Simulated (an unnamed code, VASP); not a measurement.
One calculation of BN, two programs

Contents of INCAR:

```
  ALGO = Normal
  EDIFF = 1E-6
  ENCUT = 1330
  GGA = PE
  GGA_COMPAT = False
  ISIF = 2
  ISMEAR = 0
  LASPH = True
  LCHARG = False
  LDAU = True
  LDAUJ = 0 0
  LDAUL = -1 1
  LDAUPRINT = 1
  LDAUTYPE = 2
  LDAUU = 0 7
  LREAL = False
  LWAVE = False
  NBANDS = 16
  NELM = 200
  PREC = Accurate
  SIGMA = 0.1
```

KPOINTS

```
k-points
0
Gamma
  6 6 4
```

File POSCAR:

```
BN
1.0
    2.5539396017      0.0000000000      0.0000000000
   -1.2769698009      2.2117765748      0.0000000000
    0.0000000000      0.0000000000      4.2268550000
B N
2 2
Direct
    0.6666666667      0.3333333333      0.9997240000
    0.3333333333      0.6666666667      0.4997240000
    0.6666666667      0.3333333333      0.6252760000
    0.3333333333      0.6666666667      0.1252760000
```

Input for the unnamed code:

```yaml
crystal:
  lattice:
    - [2.5539396017, 0.0, 0.0]
    - [-1.2769698009, 2.2117765748, 0.0]
    - [0.0, 0.0, 4.226855]
  atoms:
    - { symbol: B, position: [0.6666666667, 0.3333333333, 0.999724] }
    - { symbol: B, position: [0.3333333333, 0.6666666667, 0.499724] }
    - { symbol: "N", position: [0.6666666667, 0.3333333333, 0.625276] }
    - { symbol: "N", position: [0.3333333333, 0.6666666667, 0.125276] }
basis:
  ecutwfc: 420
kpoints:
  mp_grid: { grid: [6, 6, 4] }
hamiltonian:
  xc: pbe
  hubbard: { sites: [{ species: "N", l: p, u_eff: 7.0 }] }
scf:
  occupations: { method: gaussian }
  max_iter: 100
output:
  forces: true
  stress: true
  eigenvalues: true
```

Alike in both runs: task single point; functional PBE; k mesh 6 × 6 × 4; no spin polarisation; Hubbard terms N p U = 7.0 eV.

|  | VASP | unnamed code |
| --- | --- | --- |
| version | VASP 6.6.1 | unnamed code |
| potentials or method | VASP PAW PBE potentials, release 64 (B_h, N_h) | scalar-relativistic, plane waves, PAW |
| plane-wave cutoff (eV) | 1330 | 420 |
| occupations | gaussian, width 0.1 eV | gaussian |
| valence electrons in the cell | 16 | 16 |

VASP gave:

| Item | Value |
| --- | --- |
| gap on the k mesh at the Fermi level (eV) | 4.88 |
| least direct gap on the mesh (eV) | 7.90 |
| pressure (GPa) | 11.3 |
| traceless stress, the component that is largest in VASP (GPa) | -0.13 |
| rms of the force components (eV/Å) | 0.001 |

Task: Which values does the unnamed code return?

Result: gap on the k mesh at the Fermi level (eV): 5.87; least direct gap on the mesh (eV): 9.08; pressure (GPa): -6.0; traceless stress, the component that is largest in VASP (GPa): -1.77; rms of the force components (eV/Å): 0.027.

The programs project onto different local orbitals, so the same U acts differently, and such runs can settle in different states. Atom by atom the forces differ by 0.028 eV/Å (rms over components).

The k mesh is coarse, so the values compare programs but aren't converged.

Run times:

|  | unnamed code | VASP |
| --- | --- | --- |
| wall time | 4.6 s | not given |
| run on | 1 thread | 1 core |
| processor | not recorded | Intel Xeon Platinum 8259CL (Skylake/Cascade Lake) |
| launch command | `dft run input.yaml --threads 1 --pin off --max-ram 1331MiB --backend cpu --events-out ev --progress --plain --runs-dir out` | `mpirun -np 1 vasp_std > vasp.out` |

Each time is that of a single run on a shared host, so it is rough. A run may also have computed things that aren't shown. The unnamed code was a development build. These times show the scale of the cost.
